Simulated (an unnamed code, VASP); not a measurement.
SnGeO2 in VASP and in the unnamed code

```
Sn Ge O
1.0
     3.74830    0.00000    0.00000
     0.00000    3.74830    0.00000
     0.00000    0.00000    4.80733
Sn Ge O
1 1 2
Direct
  0.50000 0.50000 0.24054
  0.00000 0.00000 0.78292
  0.00000 0.50000 0.98827
  0.50000 0.00000 0.98827
```

Alike in both runs: functional PBE; k mesh 8 × 8 × 6; occupations gaussian, width 0.02 eV; no spin polarisation.

The unnamed code relaxed the structure, and its values are those at the end. VASP's run is a single point on that final structure, the one shown.

|  | VASP | unnamed code |
| --- | --- | --- |
| version | VASP 6.6.1 | unnamed code |
| potentials or method | VASP PAW PBE potentials, release 64 (Sn_d, Ge_d, O_h), cutoff 1340 eV | scalar-relativistic, plane waves, PAW |
| valence electrons in the cell | 40 | 40 |

The unnamed code gave:

- gap on the k mesh at the Fermi level (eV): 1.00
- least direct gap on the mesh (eV): 2.22
- pressure (GPa): 0.0
- rms of the force components (eV/Å): 0.002

Q: What did VASP give for the same quantities?

A: gap on the k mesh at the Fermi level (eV): 1.00; least direct gap on the mesh (eV): 2.21; pressure (GPa): 0.2; rms of the force components (eV/Å): 0.027.

Cost of the runs:

|  | VASP | unnamed code |
| --- | --- | --- |
| wall time | not given | 21 s |
| run on | 1 core | 1 thread |
| processor | Intel Xeon Platinum 8124M (Skylake/Cascade Lake) | Intel Xeon 6975P-C (Granite Rapids) |
| launch command | `mpirun -np 1 vasp_std > vasp.out` | `dft run input.yaml --threads 1 --pin off --max-ram 2560MiB --backend cpu --events-out ev --progress --plain --runs-dir out` |

Each time is that of a single run on a shared host, so it is rough. The unnamed code's time covers its whole relaxation, of 4 steps. The unnamed code was a development build. These times show the scale of the cost.
